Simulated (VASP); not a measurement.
MgSe:

```xyz
2
Lattice="0.0000 2.7255 2.7255 2.7255 0.0000 2.7255 2.7255 2.7255 0.0000" Properties=species:S:1:pos:R:3 pbc="T T T"
Se    2.7255    2.7255    2.7255
Mg    0.0000    0.0000    0.0000
```

Base run:

| Property | Result |
| --- | --- |
| Program | VASP 6.6.1 |
| Functional | PBE |
| Potentials or basis | VASP PAW PBE potentials, release 64 (Se, Mg) |
| Cutoff | 600 eV |
| k mesh | 8 × 8 × 8 |
| Occupations | gaussian, width 0.027 eV |
| Spin | no spin polarisation |

Its results: band gap on the k mesh 1.80 eV, indirect (least direct gap 2.60 eV); pressure 1.9 GPa.

Q: The run is repeated on the same cell with these changes: k mesh from 8 × 8 × 8 to 5 × 5 × 5; occupations from gaussian, width 0.027 eV to fermi-dirac, width 0.03 eV. What comes out?

A: Band gap on the k mesh 2.20 eV, indirect (least direct gap 2.59 eV); pressure 2.0 GPa.

A k mesh can miss the band edges.

Two timed runs behind this (PBE single point; inputs of 2 atoms) took 11 s of wall time each, on one MPI rank of AMD EPYC 7R13 or Intel Xeon Platinum 8488C (Sapphire Rapids). Launch command: `mpirun -np 1 vasp_std > vasp.out`. The hosts were shared, so the times are rough.
